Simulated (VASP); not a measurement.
# InP (I-4m2) in VASP: further runs

Runs on InP. Level: PBEsol. Tasks: relaxation of the atoms.

Program: VASP 6.6.1. These are calculated values, not measurements. Logs are shortened: lines on timing, memory, paths and dates and some standing lists are left out, and cuts for length are marked.

### 1 The cell of the first run

It takes space group I-4m2 (No. 119, tetragonal). Conventional cell: a = 4.290 Å, b = 4.290 Å, c = 5.661 Å, α = 90.00°, β = 90.00°, γ = 90.00°. Within 3.4 Å of In (site symmetry -4m2) lie 4 P at 2.57 Å. P (site symmetry -4m2) has 4 In at 2.57 Å within 3.4 Å.

### 2 Relaxation of the atoms, PBEsol (strained cell)

Input file INCAR:

```
PREC     = Accurate       # precision mode
ENCUT    = 450            # plane-wave cutoff, eV
EDIFF    = 1E-7           # SCF threshold, eV
ISMEAR   = 0              # smearing method
SIGMA    = 0.02           # smearing width, eV
LREAL    = F              # projectors in reciprocal space
LASPH    = T              # aspherical terms in the spheres
NELM     = 120            # most SCF steps
ALGO     = Normal         # electronic algorithm
ISIF     = 2              # what is computed and relaxed
LWAVE    = F              # write WAVECAR
LCHARG   = F              # write CHGCAR
GGA      = PS             # functional
IBRION   = 2              # ionic algorithm
NSW      = 60             # ionic steps
EDIFFG   = -0.002         # ionic threshold
GGA_COMPAT= F            
NELMIN   = 4
```

Input file KPOINTS:

```
Automatic mesh
0
Gamma
  10 10 10
```

Input file POSCAR:

```
InP
1.0
    0.0000000000      3.0332421439      2.8302976983
    3.0332421439      0.0000000000      2.8302976983
    3.0332421439      3.0332421439      0.0000000000
In P
1 1
Direct
    0.0000000000      0.0000000000      0.0000000000
    0.2500000000      0.2500000000      0.2500000000
```

Potentials or basis: VASP PAW PBE potentials, release 64 (In_d, P).

Started as:

```console
> cat potpaw_PBE.64/In_d/POTCAR potpaw_PBE.64/P/POTCAR > POTCAR
> mpirun -np 1 vasp_std > vasp.out
```

OUTCAR:

```text
PREC = Accurate
   ENCUT = 450
   EDIFF = 1E-7
   ISMEAR = 0
   LREAL = F
   LASPH = T
   NELM = 120
   ISIF = 2
   GGA = PS
   IBRION = 2
   NSW = 60
   EDIFFG = -0.002
   NELMIN = 4

 ion  position               nearest neighbor table
   1  0.000  0.000  0.000-   2 2.57   2 2.57   2 2.57   2 2.57
   2  0.250  0.250  0.250-   1 2.57   1 2.57   1 2.57   1 2.57

  LATTYP: Found a body centered tetragonal cell.
 ALAT       =     4.2896521779
 C/A-ratio  =     1.3195930956

  Lattice vectors:

 A1 = (   0.0000000000,  -3.0332421439,  -2.8302976983)
 A2 = (   0.0000000000,   3.0332421439,  -2.8302976983)
 A3 = (   3.0332421439,   0.0000000000,   2.8302976983)

Analysis of symmetry for initial positions (statically):
=====================================================================
 Subroutine PRICEL returns:
 Original cell was already a primitive cell.

 Routine SETGRP: Setting up the symmetry group for a
 body centered tetragonal supercell.

 Subroutine GETGRP returns: Found  8 space group operations
 (whereof  8 operations were pure point group operations)
 out of a pool of 16 trial point group operations.

The static configuration has the point symmetry D_2d.

Analysis of symmetry for dynamics (positions and initial velocities):
=====================================================================
 Subroutine PRICEL returns:
 Original cell was already a primitive cell.

 Routine SETGRP: Setting up the symmetry group for a
 body centered tetragonal supercell.

 Subroutine GETGRP returns: Found  8 space group operations
 (whereof  8 operations were pure point group operations)
 out of a pool of 16 trial point group operations.

The dynamic configuration has the point symmetry D_2d.

 Subroutine INISYM returns: Found  8 space group operations
 (whereof  8 operations are pure point group operations),
 and found     1 'primitive' translations

----------------------------------------------------------------------------------------

                                     Primitive cell

  volume of cell :      52.0806

  direct lattice vectors                    reciprocal lattice vectors
     0.000000000  3.033242144  2.830297698    -0.164840120  0.164840120  0.176659862
     3.033242144  0.000000000  2.830297698     0.164840120 -0.164840120  0.176659862
     3.033242144  3.033242144  0.000000000     0.164840120  0.164840120 -0.176659862

  length of vectors
     4.148631457  4.148631457  4.289652178     0.292494850  0.292494850  0.292494850

  position of ions in fractional coordinates (direct lattice)
     0.000000000  0.000000000  0.000000000
     0.250000000  0.250000000  0.250000000

  ion indices of the primitive-cell ions
   primitive index   ion index
                 1           1
                 2           2

----------------------------------------------------------------------------------------

 KPOINTS: Automatic mesh

Automatic generation of k-mesh.
 Grid dimensions read from file:
 generate k-points for:   10   10   10

 Generating k-lattice:

  Cartesian coordinates                     Fractional coordinates (reciprocal lattice)
    -0.016484012  0.016484012  0.017665986     0.100000000  0.000000000  0.000000000
     0.016484012 -0.016484012  0.017665986     0.000000000  0.100000000  0.000000000
     0.016484012  0.016484012 -0.017665986    -0.000000000 -0.000000000  0.100000000

  Length of vectors
     0.029249485  0.029249485  0.029249485

  Shift w.r.t. Gamma in fractional coordinates (k-lattice)
     0.000000000  0.000000000  0.000000000

 Subroutine IBZKPT returns following result:
 ===========================================

 Found    102 irreducible k-points:

 Following reciprocal coordinates:
            Coordinates               Weight
  0.000000  0.000000  0.000000      1.000000
  0.100000 -0.000000  0.000000      8.000000
  0.200000 -0.000000  0.000000      8.000000
  0.300000  0.000000  0.000000      8.000000
  0.400000  0.000000  0.000000      8.000000
  0.500000  0.000000  0.000000      4.000000
[... 16 lines left out ...]
  0.300000  0.300000  0.000000      2.000000
  0.400000  0.300000  0.000000      8.000000
 [... further k-points ...]
   k-points           NKPTS =    102   k-points in BZ     NKDIM =    102   number of bands    NBANDS=     13
   number of dos      NEDOS =    301   number of ions     NIONS =      2
   total plane-waves  NPLWV =  27000
   dimension x,y,z NGX =    30 NGY =   30 NGZ =   30
   dimension x,y,z NGXF=    60 NGYF=   60 NGZF=   60
   ions per type =               1   1
   NGX,Y,Z   is equivalent  to a cutoff of  12.02, 12.02, 11.63 a.u.
   NGXF,Y,Z  is equivalent  to a cutoff of  24.04, 24.04, 23.25 a.u.
 SYSTEM =  unknown system
   PREC   = accura    normal or accurate (medium, high low for compatibility)
   ISTART =      0    job   : 0-new  1-cont  2-samecut
   ICHARG =      2    charge: 1-file 2-atom 10-const
   ISPIN  =      1    spin polarized calculation?
   LNONCOLLINEAR =      F non collinear calculations
   LSORBIT =      F    spin-orbit coupling
   LASPH  =      T    aspherical Exc in radial PAW
   ENCUT  =  450.0 eV  33.07 Ry    5.75 a.u.   7.18  7.18  7.42*2*pi/ulx,y,z
   NELM   =    120;   NELMIN=  4; NELMDL= -5     # of ELM steps
   EDIFF  = 0.1E-06   stopping-criterion for ELM
   LREAL  =      F    real-space projection
   EDIFFG = -.2E-02   stopping-criterion for IOM
   NSW    =     60    number of steps for IOM
   IBRION =      2    ionic relax: 0-MD 1-quasi-New 2-CG
   NFREE  =      1    steps in history (QN), initial steepest desc. (CG)
   ISIF   =      2    stress and relaxation
   ISYM   =      2    0-nonsym 1-usesym 2-fastsym
   POTIM  = 0.5000    time-step for ionic-motion
   TEBEG  =    0.0;   TEEND  =   0.0 temperature during run
   PSTRESS=    0.0 pullay stress
   NELECT =      18.0000    total number of electrons
   NUPDOWN=      -1.0000    fix difference up-down
   EMIN   =  10.00;   EMAX   =-10.00  energy-range for DOS
   EFERMI =   0.00;   METHOD = LEGACY
   ISMEAR =     0;   SIGMA  =   0.02  broadening in eV -4-tet -1-fermi 0-gaus
   EFERMI_NEDOS =   21; number of points for ismear=-14 and -15
   IALGO  =     38    algorithm
   IMIX   =      4    mixing-type and parameters
     AMIX     =   0.40;   BMIX     =  1.00
     AMIX_MAG =   1.60;   BMIX_MAG =  1.00
  volume/ion in A,a.u.               =      26.04       175.73
  Fermi-wavevector in a.u.,A,eV,Ry     =   1.148877  2.171063 17.958583  1.319919
  Thomas-Fermi vector in A             =   2.285550
   LORBIT       =      0    0 simple, 1 ext, 2 COOP (PROOUT), +10 PAW based schemes
   GGA     = PS    functional components
   LHFCALC =     F    Hartree Fock is set to
   AEXX    =    0.0000 exact exchange contribution
   IVDW    =     0    specifies the selected vdW correction
   LEPSILON=     F    determine dielectric tensor
   LRPA    =     F    only Hartree local field effects (RPA)
 conjugate gradient relaxation of ions
 non-spin polarized calculation
 Gauss-broadening in eV      SIGMA  =   0.02
  energy-cutoff  :      450.00
  volume of cell :       52.08
 maximum number of plane-waves:      1153
 NGX is ok and might be reduce to    30

 number of electron      17.9999999 magnetization

 Free energy of the ion-electron system (eV)
  ---------------------------------------------------
  ext. energy  EPLUGINS =         0.00000000
  ---------------------------------------------------
  free energy    TOTEN  =        -9.13032842 eV

  energy without entropy =       -9.13032842  energy(sigma->0) =       -9.13032842

 E-fermi :   5.0008     XC(G=0):  -9.3346

 val. band max:        4.9112942906   @ k =   0.0000   0.0000   0.0000
 cond. band min:       5.1340343873   @ k =   0.0000   0.0000   0.0000
 fundamental gap:      0.2227400967
 Fermi energy:         5.0007935582

 k-point     1 :       0.0000    0.0000    0.0000
  band No.  band energies     occupation
      1      -9.3685      2.00000
      2      -9.3685      2.00000
      3      -9.3420      2.00000
      4      -9.2296      2.00000
      5      -9.2196      2.00000
      6      -6.5826      2.00000
      7       4.6255      2.00000
      8       4.6255      2.00000
      9       4.9113      2.00000
     10       5.1340      0.00000
     11       8.6973      0.00000
     12       8.8045      0.00000
     13       8.8045      0.00000

 k-point     2 :       0.1000   -0.0000    0.0000
  band No.  band energies     occupation
      1      -9.3750      2.00000
      2      -9.3639      2.00000
      3      -9.3422      2.00000
      4      -9.2300      2.00000
      5      -9.2189      2.00000
      6      -6.4730      2.00000
      7       3.4977      2.00000
      8       4.4936      2.00000
      9       4.7158      2.00000
     10       6.0072      0.00000
     11       8.7009      0.00000
     12       8.9703      0.00000
     13       9.0150      0.00000

 k-point     3 :       0.2000   -0.0000    0.0000
  band No.  band energies     occupation
      1      -9.3991      2.00000
      2      -9.3529      2.00000
      3      -9.3355      2.00000
      4      -9.2306      2.00000
      5      -9.2159      2.00000
      6      -6.1579      2.00000
      7       2.0200      2.00000
      8       4.1930      2.00000
      9       4.4754      2.00000
     10       6.3510      0.00000
     11       9.0909      0.00000
     12       9.2639      0.00000
     13       9.5946      0.00000

 k-point     4 :       0.3000    0.0000    0.0000
  band No.  band energies     occupation
      1      -9.4307      2.00000
      2      -9.3419      2.00000
      3      -9.3256      2.00000
      4      -9.2294      2.00000
      5      -9.2095      2.00000
      6      -5.6871      2.00000
      7       0.6321      2.00000
      8       3.8817      2.00000
      9       4.2302      2.00000
     10       6.2187      0.00000
     11       9.3578      0.00000
     12       9.5820      0.00000
     13      10.5108      0.00000

 k-point     5 :       0.4000    0.0000    0.0000
  band No.  band energies     occupation
      1      -9.4558      2.00000
      2      -9.3353      2.00000
      3      -9.3191      2.00000
      4      -9.2264      2.00000
      5      -9.2018      2.00000
      6      -5.1882      2.00000
      7      -0.4473      2.00000
      8       3.6622      2.00000
      9       4.0591      2.00000
     10       6.0481      0.00000
     11       9.2832      0.00000
     12       9.7437      0.00000
     13      11.3811      0.00000
[... 257 lines left out ...]
 k-point    22 :      -0.2000    0.2000    0.0000
  band No.  band energies     occupation
      1      -9.4397      2.00000
      2      -9.3334      2.00000
      3      -9.3164      2.00000
      4      -9.2260      2.00000
      5      -9.2184      2.00000
      6      -5.5579      2.00000
      7       0.7766      2.00000
      8       2.8136      2.00000
      9       3.8888      2.00000
     10       7.3072      0.00000
     11       9.5326      0.00000
     12       9.7399      0.00000
     13       9.7774      0.00000

 k-point    23 :       0.3000    0.3000    0.0000
  band No.  band energies     occupation
      1      -9.4713      2.00000
      2      -9.3044      2.00000
      3      -9.3044      2.00000
      4      -9.2639      2.00000
      5      -9.1931      2.00000
      6      -5.2983      2.00000
      7       0.9345      2.00000
      8       2.8696      2.00000
      9       2.8696      2.00000
     10       6.5233      0.00000
     11       7.5859      0.00000
     12      11.5877      0.00000
     13      11.5877      0.00000

 k-point    24 :       0.4000    0.3000    0.0000
  band No.  band energies     occupation
      1      -9.4918      2.00000
      2      -9.2940      2.00000
      3      -9.2925      2.00000
      4      -9.2685      2.00000
      5      -9.1882      2.00000
      6      -4.8852      2.00000
      7       0.2240      2.00000
      8       2.4834      2.00000
      9       2.6558      2.00000
     10       6.5867      0.00000
     11       7.4649      0.00000
     12      11.4818      0.00000
     13      11.9400      0.00000

 [... further k-points ...]

------------------------ aborting loop because EDIFF is reached ----------------------------------------

  FORCE on cell =-STRESS in cart. coord.  units (eV):
  Direction    XX          YY          ZZ          XY          YZ          ZX
  --------------------------------------------------------------------------------------
  -------------------------------------------------------------------------------------
  Total       -0.8237876     -0.8237876      0.0121242      0.0000000      0.0000000     -0.0000000
  in kB      -25.3425069    -25.3425069      0.3729831      0.0000000      0.0000000     -0.0000000
  external PRESSURE =     -16.7706769 kB  Pullay stress =       0.0000000 kB

 VOLUME and BASIS-vectors are now :
 -----------------------------------------------------------------------------
  energy-cutoff  :      450.00
  volume of cell :       52.08
      direct lattice vectors                 reciprocal lattice vectors
     0.000000000  3.033242144  2.830297698    -0.164840120  0.164840120  0.176659862
     3.033242144  0.000000000  2.830297698     0.164840120 -0.164840120  0.176659862
     3.033242144  3.033242144  0.000000000     0.164840120  0.164840120 -0.176659862

 POSITION                                       TOTAL-FORCE (eV/Angst)
 -----------------------------------------------------------------------------------
      0.00000      0.00000      0.00000        -0.000000     -0.000000     -0.000000
      1.51662      1.51662      1.41515         0.000000      0.000000      0.000000
 -----------------------------------------------------------------------------------
    total drift:                                0.000000      0.000000     -0.000000

  FREE ENERGIE OF THE ION-ELECTRON SYSTEM (eV)
  ---------------------------------------------------
  free  energy   TOTEN  =        -9.1303284192 eV

  energy  without entropy=       -9.1303284192  energy(sigma->0) =       -9.13032842

 reached required accuracy - stopping structural energy minimisation
```

Wall time 83 s (1 thread of Intel Xeon 8259CL, shared host); peak memory 0.21 GiB.

What came out:

```
Free energy             : -9.1303 eV
Pressure after relaxing : -1.7 GPa
Band gap on the k mesh  : 0.22 eV
```

Final structure:
```xyz
2
Lattice="0.0000 3.0332 2.8303 3.0332 0.0000 2.8303 3.0332 3.0332 0.0000" Properties=species:S:1:pos:R:3 pbc="T T T"
In    0.0000    0.0000    0.0000
P     1.5166    1.5166    1.4151
```

Caveat: the cell differs from its parent crystal (strained cell); semilocal functionals underestimate gaps, and a narrow one can read as zero; the PAW data sets were made with another functional, which shifts forces and pressure a little; spin-orbit coupling is left out, which moves the levels of the heavy elements.

[end of part 1 of 2]
